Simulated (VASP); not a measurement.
Here is a VASP 6.6.1 calculation.

INCAR

```
SYSTEM = AlP
PREC = Accurate ; ENCUT = 500
EDIFF = 1E-6 ; ISMEAR = -1
SIGMA = 0.06 ; LREAL = .FALSE.
LASPH = .TRUE. ; NELM = 120
ALGO = Normal ; ISIF = 2
LWAVE = .FALSE. ; LCHARG = .FALSE.
GGA = PE ; NBANDS = 11
GGA_COMPAT = .FALSE.
```

Contents of KPOINTS:

```
regular mesh
0
G
  6 6 6
  0 0 0
```

POSCAR

```
AlP
1.0
    0.0000000000      2.7255000000      2.7255000000
    2.7255000000      0.0000000000      2.7255000000
    2.7255000000      2.7255000000      0.0000000000
P Al
1 1
Direct
    0.7500000000      0.7500000000      0.7500000000
    0.0000000000      0.0000000000      0.0000000000
```

Potentials or basis: VASP PAW PBE potentials, release 64 (P, Al).

The run is started by

```bash
$ cat potpaw_PBE.64/P/POTCAR potpaw_PBE.64/Al/POTCAR > POTCAR
$ mpirun -np 1 vasp_std > vasp.out
```

Q: What does it give for the pressure?

A: 2.7 GPa.

Q: What does it give for the band gap on the k mesh?

A: 1.57 eV (least direct gap 3.35 eV).

A k mesh can miss the band edges. PBE gaps usually lie below the measured ones, often by a third to a half.

Time and hardware: the PBE single point behind this (2 atoms in its input) needed 6 s on one MPI rank of Intel Xeon Platinum 8488C (Sapphire Rapids). The host was shared with other jobs, which can slow a run.
